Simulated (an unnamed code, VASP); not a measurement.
# AlFe3B: VASP beside the unnamed code

File INCAR:

```
PREC = Accurate
ENCUT = 520
EDIFF = 1E-6
ISMEAR = 0
SIGMA = 0.1
LREAL = F
LASPH = T
NELM = 60
ALGO = Normal
ISIF = 2
LWAVE = F
LCHARG = F
GGA = PE
NBANDS = 23
```

Contents of KPOINTS:

```
Automatic mesh
0
Gamma
  10 10 10
```

File POSCAR:

```
AlFe3B
1.0
    3.8223220000      0.0000000000      0.0000000000
    0.0000000000      3.8223220000      0.0000000000
    0.0000000000      0.0000000000      3.8223220000
Al Fe B
1 3 1
Direct
    0.5000000000      0.5000000000      0.5000000000
    0.5000000000      0.0000000000      0.0000000000
    0.0000000000      0.5000000000      0.0000000000
    0.0000000000      0.0000000000      0.5000000000
    0.0000000000      0.0000000000      0.0000000000
```

Input for the unnamed code:

```yaml
crystal:
  lattice:
    - [3.822322, 0.0, 0.0]
    - [0.0, 3.822322, 0.0]
    - [0.0, 0.0, 3.822322]
  atoms:
    - { symbol: Al, position: [0.5, 0.5, 0.5] }
    - { symbol: Fe, position: [0.5, 0.0, 0.0] }
    - { symbol: Fe, position: [0.0, 0.5, 0.0] }
    - { symbol: Fe, position: [0.0, 0.0, 0.5] }
    - { symbol: B, position: [0.0, 0.0, 0.0] }
basis:
  ecutwfc: 420
kpoints:
  mp_grid: { grid: [10, 10, 10] }
hamiltonian:
  xc: pbe
scf:
  occupations: { method: gaussian, width: 0.1 }
  lower_state_search: "off"
output:
  forces: true
  stress: true
  eigenvalues: true
```

Alike in both runs: task single point; functional PBE; k mesh 10 × 10 × 10; occupations gaussian, width 0.1 eV; no spin polarisation.

```csv
,VASP,unnamed code
version,VASP 6.6.1,unnamed code
potentials or method,"VASP PAW PBE potentials, release 64 (Al, Fe, B)","scalar-relativistic, plane waves, PAW"
plane-wave cutoff (eV),520,420
valence electrons in the cell,30,54
```

The unnamed code gave:

- gap on the k mesh at the Fermi level (eV): none
- pressure (GPa): -6.8

Problem. What did VASP give for the same quantities?

Solution. gap on the k mesh at the Fermi level (eV): none; pressure (GPa): -6.4.

A gap of «none» marks a metal or a gap that the smearing closes. VASP's potentials hold 30 valence electrons a cell and the unnamed code's 54, so a difference there can come from the potentials and not from the codes.

Cost of the runs:

- unnamed code: 7 s of wall time on 1 thread of an Arm Neoverse V1, started by `dft run input.yaml --threads 1 --pin off --max-ram 2560MiB --backend cpu --events-out ev --progress --plain --runs-dir out`.

Each run was timed once on a shared host, so it is rough. A run may also have computed things that aren't shown. The unnamed code was a development build. These times show the scale of the cost.
